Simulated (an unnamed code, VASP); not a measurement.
## CsP2: VASP beside the unnamed code

```
Cs P
1.0
     3.48621    0.00000    0.00000
     0.00000    5.54712    0.00000
     0.00000    0.00000   10.74762
Cs P
2 4
Cartesian
  1.7431 0.0000 2.6869
  1.7431 0.0000 8.0607
  0.8674 3.4415 0.0000
  2.6188 2.1056 0.0000
  2.6188 3.4415 5.3738
  0.8674 2.1056 5.3738
```

Alike in both runs: functional PBE; k mesh 10 × 8 × 4; occupations gaussian, width 0.1 eV; no spin polarisation.

The unnamed code relaxed the structure, and its values are those at the end. VASP's run is a single point on that final structure, the one shown.

```csv
,VASP,unnamed code
version,VASP 6.6.1,unnamed code
potentials or method,"VASP PAW PBE potentials, release 64 (Cs_sv, P)","scalar-relativistic, plane waves, PAW"
plane-wave cutoff (eV),520,420
valence electrons in the cell,38,38
```

```tsv
	VASP	unnamed code	unnamed code less VASP
gap on the k mesh at the Fermi level (eV)	none	none	-
pressure (GPa)	0.0	0.0	+0.05
rms of the force components (eV/Å)	0.029	0.003	-0.0257
```

A gap of «none» marks a metal or a gap that the smearing closes.

Neither program's run includes spin-orbit coupling.

How long it took:

|  | VASP | unnamed code |
| --- | --- | --- |
| wall time | not given | 284 s |
| run on | 1 core | 1 thread |
| processor | Intel Xeon 6975P-C (Granite Rapids) | Arm Neoverse V1 |
| launch command | `mpirun -np 1 vasp_std > vasp.out` | `dft run input.yaml --threads 1 --pin off --max-ram 2560MiB --backend cpu --events-out ev --progress --plain --runs-dir out` |

Each time is that of a single run on a shared host, so it is rough. The unnamed code's time covers its whole relaxation, of 8 steps. The unnamed code was a development build.
